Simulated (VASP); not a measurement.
Here is a VASP 6.6.1 calculation.

Contents of INCAR:

```
SYSTEM = CmCrSi
  PREC = Accurate
  ENCUT = 520
  EDIFF = 1E-7
  ISMEAR = 0
  SIGMA = 0.05
  LREAL = .False.
  LASPH = .True.
  NELM = 150
  ALGO = Normal
  ISIF = 2
  LWAVE = .False.
  LCHARG = .False.
  ISPIN = 2
  MAGMOM = 7.23 -2.95 0
  LORBIT = 11
  LMAXMIX = 6
  GGA = PS
  NBANDS = 28
```

The input KPOINTS:

```
Automatic mesh
0
Gamma
  8 8 8
  0 0 0
```

POSCAR

```
CmCrSi
1.0
    4.2330595426      0.0000000000      0.0000000000
   -2.1165297713      3.6659370996      0.0000000000
    0.0000000000      0.0000000000      3.6690969665
Cm Cr Si
1 1 1
Direct
    0.0000000000      0.0000000000      0.0000000000
    0.6666666667      0.3333333333      0.5000000000
    0.3333333333      0.6666666667      0.5000000000
```

Potentials or basis: VASP PAW PBE potentials, release 64 (Cm, Cr_pv, Si).

Run with:

```sh
$ cat potpaw_PBE.64/Cm/POTCAR potpaw_PBE.64/Cr_pv/POTCAR potpaw_PBE.64/Si/POTCAR > POTCAR
$ mpirun -np 1 vasp_std > vasp.out
```

(1) Estimate the site moments.

(2) What does it give for the pressure?

Answers

(1) Cm -0.11; Cr -2.07; Si +0.06 μB.

(2) -10.1 GPa.

Caveat: the magnetic or orbital state may not be the lowest; the cell stands under tension; the PAW data sets were made with another functional, which shifts forces and pressure a little.

The PBEsol single point behind this (3 atoms in its input) took 16 min of wall time on one MPI rank of Intel Xeon Platinum 8259CL (Skylake/Cascade Lake). The host was shared with other jobs, which can slow a run.
